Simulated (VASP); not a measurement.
Runs of VASP 6.6.1 on Ba. The structure is that of space group P6_3/mmc (No. 194), or close to it. The cells are those of the table. This isn't the form of Ba at room conditions, which is bcc.

```tsv
task	cell	k mesh	cutoff (eV)	gap on the mesh (eV)	pressure (GPa)
relaxation of cell and atoms	relaxed from a = 4.454, b = 4.454, c = 7.274 Å, angles 90.0, 90.0, 120.0°, 2 atoms	8 × 8 × 5	600	none	0.0
single point	a = 4.505, b = 4.505, c = 7.391 Å, angles 90.0, 90.0, 120.0°, 2 atoms	9 × 9 × 5	520	none	0.4
single point	a = 4.377, b = 4.377, c = 7.180 Å, angles 90.0, 90.0, 120.0°, 2 atoms	9 × 9 × 5	520	none	(b)
single point	a = 4.567, b = 4.567, c = 7.493 Å, angles 90.0, 90.0, 120.0°, 2 atoms	8 × 8 × 5	520	none	0.1
single point	a = 4.743, b = 4.743, c = 7.781 Å, angles 90.0, 90.0, 120.0°, 2 atoms	9 × 9 × 5	520	none	(a)
single point	a = 4.686, b = 4.686, c = 7.687 Å, angles 90.0, 90.0, 120.0°, 2 atoms	9 × 9 × 5	520	none	-0.5
single point	a = 4.442, b = 4.442, c = 7.287 Å, angles 90.0, 90.0, 120.0°, 2 atoms	9 × 9 × 5	520	none	0.8
```

Alike in all rows: level revPBE; potentials or basis VASP PAW PBE potentials, release 64 (Ba_sv); no spin polarisation; smearing fermi-dirac 0.1 eV.

Task: Estimate the missing entries.

Result: (a) -0.7; (b) 1.2.

Caveats: the PAW data sets were made with another functional, which shifts forces and pressure a little; spin-orbit coupling is left out, which moves the levels of the heavy elements.

A k mesh can miss the band edges, and the runs leave out spin-orbit coupling on Ba.

A gap of «none» marks levels without a gap at the run's occupations.

Wall-clock times with 2 atoms in the input: revPBE single point (6 runs), 55 to 85 s each; revPBE cell relaxation, 2.8 min. They ran on one MPI rank of Intel Xeon Platinum 8488C (Sapphire Rapids). Launch command: `mpirun -np 1 vasp_std > vasp.out`. Each time covers all that its run computed. The hosts were shared with other jobs, which can slow a run.
